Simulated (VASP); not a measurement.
# HfC (rocksalt type) (Fm-3m) in VASP: single point with PBE

Aim: the single point of HfC (rocksalt type) with PBE.

Program: VASP 6.6.1. These are calculated values, not measurements. Logs are shortened: lines on timing, memory, paths and dates and some standing lists are left out, and cuts for length are marked.

### Step 1. The cell of the first run

It takes space group Fm-3m (No. 225, cubic). Conventional cell: a = 4.651 Å, b = 4.651 Å, c = 4.651 Å, α = 90.00°, β = 90.00°, γ = 90.00°. Hf (site symmetry m-3m) has 6 C at 2.33 Å within 3.1 Å. C (site symmetry m-3m) has 6 Hf at 2.33 Å within 3.1 Å.

### Step 2. Single point, PBE

Input file INCAR:

```
PREC     = Accurate       # precision mode
ENCUT    = 600            # plane-wave cutoff, eV
EDIFF    = 1E-6           # SCF threshold, eV
ISMEAR   = -1             # smearing method
SIGMA    = 0.05           # smearing width, eV
LREAL    = F              # projectors in reciprocal space
LASPH    = T              # aspherical terms in the spheres
NELM     = 120            # most SCF steps
ALGO     = Normal         # electronic algorithm
ISIF     = 2              # what is computed and relaxed
LWAVE    = F              # write WAVECAR
LCHARG   = F              # write CHGCAR
GGA      = PE             # functional
NBANDS   = 14             # bands
GGA_COMPAT= F
```

Input file KPOINTS:

```
Automatic mesh
0
Gamma
  16 16 16
```

Input file POSCAR:

```
HfC
1.0
    0.0000000000      2.3256181641      2.3256181641
    2.3256181641      0.0000000000      2.3256181641
    2.3256181641      2.3256181641      0.0000000000
Hf C
1 1
Direct
    0.0000000000      0.0000000000      0.0000000000
    0.5000000000      0.5000000000      0.5000000000
```

Potentials or basis: VASP PAW PBE potentials, release 64 (Hf_pv, C).

Launch:

```
cat potpaw_PBE.64/Hf_pv/POTCAR potpaw_PBE.64/C/POTCAR > POTCAR
mpirun -np 1 vasp_std > vasp.out
```

OUTCAR:

```text
PREC = Accurate
   ENCUT = 600
   EDIFF = 1E-6
   ISMEAR = -1
   LREAL = F
   LASPH = T
   NELM = 120
   ISIF = 2
   GGA = PE

 ion  position               nearest neighbor table
   1  0.000  0.000  0.000-   2 2.33   2 2.33   2 2.33   2 2.33   2 2.33   2 2.33
   2  0.500  0.500  0.500-   1 2.33   1 2.33   1 2.33   1 2.33   1 2.33   1 2.33

  LATTYP: Found a face centered cubic cell.
 ALAT       =     4.6512363282

  Lattice vectors:

 A1 = (   0.0000000000,   2.3256181641,   2.3256181641)
 A2 = (   2.3256181641,   0.0000000000,   2.3256181641)
 A3 = (   2.3256181641,   2.3256181641,   0.0000000000)

Analysis of symmetry for initial positions (statically):
=====================================================================
 Subroutine PRICEL returns:
 Original cell was already a primitive cell.

 Routine SETGRP: Setting up the symmetry group for a
 face centered cubic supercell.

 Subroutine GETGRP returns: Found 48 space group operations
 (whereof 48 operations were pure point group operations)
 out of a pool of 48 trial point group operations.

The static configuration has the point symmetry O_h .

Analysis of symmetry for dynamics (positions and initial velocities):
=====================================================================
 Subroutine PRICEL returns:
 Original cell was already a primitive cell.

 Routine SETGRP: Setting up the symmetry group for a
 face centered cubic supercell.

 Subroutine GETGRP returns: Found 48 space group operations
 (whereof 48 operations were pure point group operations)
 out of a pool of 48 trial point group operations.

The dynamic configuration has the point symmetry O_h .

 Subroutine INISYM returns: Found 48 space group operations
 (whereof 48 operations are pure point group operations),
 and found     1 'primitive' translations

----------------------------------------------------------------------------------------

                                     Primitive cell

  volume of cell :      25.1562

  direct lattice vectors                    reciprocal lattice vectors
     0.000000000  2.325618164  2.325618164    -0.214996601  0.214996601  0.214996601
     2.325618164  0.000000000  2.325618164     0.214996601 -0.214996601  0.214996601
     2.325618164  2.325618164  0.000000000     0.214996601  0.214996601 -0.214996601

  length of vectors
     3.288920749  3.288920749  3.288920749     0.372385036  0.372385036  0.372385036

  position of ions in fractional coordinates (direct lattice)
     0.000000000  0.000000000  0.000000000
     0.500000000  0.500000000  0.500000000

  ion indices of the primitive-cell ions
   primitive index   ion index
                 1           1
                 2           2

----------------------------------------------------------------------------------------

 KPOINTS: Automatic mesh

Automatic generation of k-mesh.
 Grid dimensions read from file:
 generate k-points for:   16   16   16

 Generating k-lattice:

  Cartesian coordinates                     Fractional coordinates (reciprocal lattice)
    -0.013437288  0.013437288  0.013437288     0.062500000  0.000000000  0.000000000
     0.013437288 -0.013437288  0.013437288     0.000000000  0.062500000  0.000000000
     0.013437288  0.013437288 -0.013437288     0.000000000  0.000000000  0.062500000

  Length of vectors
     0.023274065  0.023274065  0.023274065

  Shift w.r.t. Gamma in fractional coordinates (k-lattice)
     0.000000000  0.000000000  0.000000000

 Subroutine IBZKPT returns following result:
 ===========================================

 Found    145 irreducible k-points:

 Following reciprocal coordinates:
            Coordinates               Weight
  0.000000  0.000000  0.000000      1.000000
  0.062500  0.000000  0.000000      8.000000
  0.125000  0.000000  0.000000      8.000000
  0.187500  0.000000  0.000000      8.000000
  0.250000  0.000000  0.000000      8.000000
  0.312500  0.000000  0.000000      8.000000
[... 16 lines left out ...]
 -0.125000  0.062500  0.000000     24.000000
 -0.062500  0.062500  0.000000     12.000000
 [... further k-points ...]
   k-points           NKPTS =    145   k-points in BZ     NKDIM =    145   number of bands    NBANDS=     14
   number of dos      NEDOS =    301   number of ions     NIONS =      2
   total plane-waves  NPLWV =  21952
   dimension x,y,z NGX =    28 NGY =   28 NGZ =   28
   dimension x,y,z NGXF=    56 NGYF=   56 NGZF=   56
   ions per type =               1   1
   NGX,Y,Z   is equivalent  to a cutoff of  14.15, 14.15, 14.15 a.u.
   NGXF,Y,Z  is equivalent  to a cutoff of  28.31, 28.31, 28.31 a.u.
 SYSTEM =  unknown system
   PREC   = accura    normal or accurate (medium, high low for compatibility)
   ISTART =      0    job   : 0-new  1-cont  2-samecut
   ICHARG =      2    charge: 1-file 2-atom 10-const
   ISPIN  =      1    spin polarized calculation?
   LNONCOLLINEAR =      F non collinear calculations
   LSORBIT =      F    spin-orbit coupling
   LASPH  =      T    aspherical Exc in radial PAW
   ENCUT  =  600.0 eV  44.10 Ry    6.64 a.u.   6.57  6.57  6.57*2*pi/ulx,y,z
   NELM   =    120;   NELMIN=  2; NELMDL= -5     # of ELM steps
   EDIFF  = 0.1E-05   stopping-criterion for ELM
   LREAL  =      F    real-space projection
   EDIFFG = 0.1E-04   stopping-criterion for IOM
   NSW    =      0    number of steps for IOM
   IBRION =     -1    ionic relax: 0-MD 1-quasi-New 2-CG
   NFREE  =      0    steps in history (QN), initial steepest desc. (CG)
   ISIF   =      2    stress and relaxation
   ISYM   =      2    0-nonsym 1-usesym 2-fastsym
   POTIM  = 0.5000    time-step for ionic-motion
   TEBEG  =    0.0;   TEEND  =   0.0 temperature during run
   PSTRESS=    0.0 pullay stress
   NELECT =      14.0000    total number of electrons
   NUPDOWN=      -1.0000    fix difference up-down
   EMIN   =  10.00;   EMAX   =-10.00  energy-range for DOS
   EFERMI =   0.00;   METHOD = LEGACY
   ISMEAR =    -1;   SIGMA  =   0.05  broadening in eV -4-tet -1-fermi 0-gaus
   EFERMI_NEDOS =   21; number of points for ismear=-14 and -15
   IALGO  =     38    algorithm
   IMIX   =      4    mixing-type and parameters
     AMIX     =   0.40;   BMIX     =  1.00
     AMIX_MAG =   1.60;   BMIX_MAG =  1.00
  volume/ion in A,a.u.               =      12.58        84.88
  Fermi-wavevector in a.u.,A,eV,Ry     =   1.346591  2.544688 24.671551  1.813308
  Thomas-Fermi vector in A             =   2.474411
   LORBIT       =      0    0 simple, 1 ext, 2 COOP (PROOUT), +10 PAW based schemes
   GGA     = PE    functional components
   LHFCALC =     F    Hartree Fock is set to
   AEXX    =    0.0000 exact exchange contribution
   IVDW    =     0    specifies the selected vdW correction
   LEPSILON=     F    determine dielectric tensor
   LRPA    =     F    only Hartree local field effects (RPA)
 non-spin polarized calculation
  energy-cutoff  :      600.00
  volume of cell :       25.16
 maximum number of plane-waves:       872
   NGX = 13   NGY = 13   NGZ = 13

 number of electron      14.0000000 magnetization

 Free energy of the ion-electron system (eV)
  ---------------------------------------------------
  ext. energy  EPLUGINS =         0.00000000
  ---------------------------------------------------
  free energy    TOTEN  =       -21.04758345 eV

  energy without entropy =      -21.04463231  energy(sigma->0) =      -21.04610788

 E-fermi :   5.9272     XC(G=0): -12.2812

 val. band max:        5.9033545738   @ k =   0.4375   0.3750   0.0000
 cond. band min:       5.9286009390   @ k =   0.1250   0.1250   0.0000
 fundamental gap:      0.0252463652
 Fermi energy:         5.9271567955

 k-point     1 :       0.0000    0.0000    0.0000
  band No.  band energies     occupation
      1     -23.6292      2.00000
      2     -23.6292      2.00000
      3     -23.6292      2.00000
      4      -6.3585      2.00000
      5       6.9464      0.00000
      6       6.9464      0.00000
      7       6.9464      0.00000
      8       7.3380      0.00000
      9       7.3380      0.00000
     10       7.3380      0.00000
     11       9.3350      0.00000
     12       9.3350      0.00000
     13      12.7651      0.00000
     14      16.9454      0.00000

 k-point     2 :       0.0625    0.0000    0.0000
  band No.  band energies     occupation
      1     -23.6566      2.00000
      2     -23.6318      2.00000
      3     -23.6318      2.00000
      4      -6.2601      2.00000
      5       6.2024      0.00811
      6       6.4365      0.00008
      7       6.4365      0.00008
      8       7.5574      0.00000
      9       7.5574      0.00000
     10       7.8319      0.00000
     11       9.8294      0.00000
     12       9.8294      0.00000
     13      12.9925      0.00000
     14      17.2240      0.00000

 k-point     3 :       0.1250    0.0000    0.0000
  band No.  band energies     occupation
      1     -23.7338      2.00000
      2     -23.6393      2.00000
      3     -23.6393      2.00000
      4      -5.9729      2.00000
      5       5.1416      2.00000
      6       5.6375      1.99392
      7       5.6375      1.99392
      8       7.8947      0.00000
      9       7.8947      0.00000
     10       8.2518      0.00000
     11      10.8931      0.00000
     12      10.8931      0.00000
     13      13.5825      0.00000
     14      17.9974      0.00000
[... 324 lines left out ...]
 k-point    23 :      -0.1250    0.0625    0.0000
  band No.  band energies     occupation
      1     -23.7785      2.00000
      2     -23.6645      2.00000
      3     -23.6361      2.00000
      4      -5.7611      2.00000
      5       4.5735      2.00000
      6       5.1106      2.00000
      7       5.3662      1.99997
      8       7.7833      0.00000
      9       8.4307      0.00000
     10       8.7006      0.00000
     11      10.6686      0.00000
     12      12.0332      0.00000
     13      14.0486      0.00000
     14      18.5395      0.00000

 k-point    24 :      -0.0625    0.0625    0.0000
  band No.  band energies     occupation
      1     -23.6944      2.00000
      2     -23.6471      2.00000
      3     -23.6311      2.00000
      4      -6.0999      2.00000
      5       5.5593      1.99873
      6       5.8631      1.56561
      7       5.9809      0.50867
      8       7.4989      0.00000
      9       8.1492      0.00000
     10       8.1561      0.00000
     11       9.9226      0.00000
     12      10.8193      0.00000
     13      13.3669      0.00000
     14      17.6661      0.00000

 [... further k-points ...]

------------------------ aborting loop because EDIFF is reached ----------------------------------------

  FORCE on cell =-STRESS in cart. coord.  units (eV):
  Direction    XX          YY          ZZ          XY          YZ          ZX
  --------------------------------------------------------------------------------------
  -------------------------------------------------------------------------------------
  Total       -0.1128063     -0.1128063     -0.1128063      0.0000000      0.0000000      0.0000000
  in kB       -7.1845372     -7.1845372     -7.1845372      0.0000000      0.0000000      0.0000000
  external PRESSURE =      -7.1845372 kB  Pullay stress =       0.0000000 kB

 VOLUME and BASIS-vectors are now :
 -----------------------------------------------------------------------------
  energy-cutoff  :      600.00
  volume of cell :       25.16
      direct lattice vectors                 reciprocal lattice vectors
     0.000000000  2.325618164  2.325618164    -0.214996601  0.214996601  0.214996601
     2.325618164  0.000000000  2.325618164     0.214996601 -0.214996601  0.214996601
     2.325618164  2.325618164  0.000000000     0.214996601  0.214996601 -0.214996601

 POSITION                                       TOTAL-FORCE (eV/Angst)
 -----------------------------------------------------------------------------------
      0.00000      0.00000      0.00000         0.000000     -0.000000     -0.000000
      2.32562      2.32562      2.32562         0.000000      0.000000      0.000000
 -----------------------------------------------------------------------------------
    total drift:                                0.000000      0.000000      0.000000

  FREE ENERGIE OF THE ION-ELECTRON SYSTEM (eV)
  ---------------------------------------------------
  free  energy   TOTEN  =       -21.0475834478 eV

  energy  without entropy=      -21.0446323148  energy(sigma->0) =      -21.04610788
```

Run time: 46 s. Hardware: 1 thread of Intel Xeon 8481C, shared host; peak memory 0.21 GiB.

Results:

```yaml
Free_energy: -21.0476 eV
Pressure: -0.7 GPa
Band_gap_on_the_k_mesh: zero (bands 7 and 8 overlap by 1.42 eV)
```

Levels at points of the mesh, in eV from the Fermi level:
```tsv
k point	band 3	band 4	band 5	band 6	band 7	band 8	band 9	band 10	band 11	band 12
(0.00, 0.00, 0.00)	-29.56	-12.29	1.02	1.02	1.02	1.41	1.41	1.41	3.41	3.41
(0.50, 0.00, 0.00)	-29.62	-8.55	-6.11	-2.96	-2.96	5.33	5.33	5.80	6.57	11.40
(0.50, 0.50, 0.00)	-29.79	-10.39	-2.57	-1.75	-0.08	-0.08	5.32	6.75	6.75	8.44
```

Caveat: spin-orbit coupling is left out, which moves the levels of the heavy elements.

The gap in the log of VASP goes by the Fermi energy; the results here count the filled bands.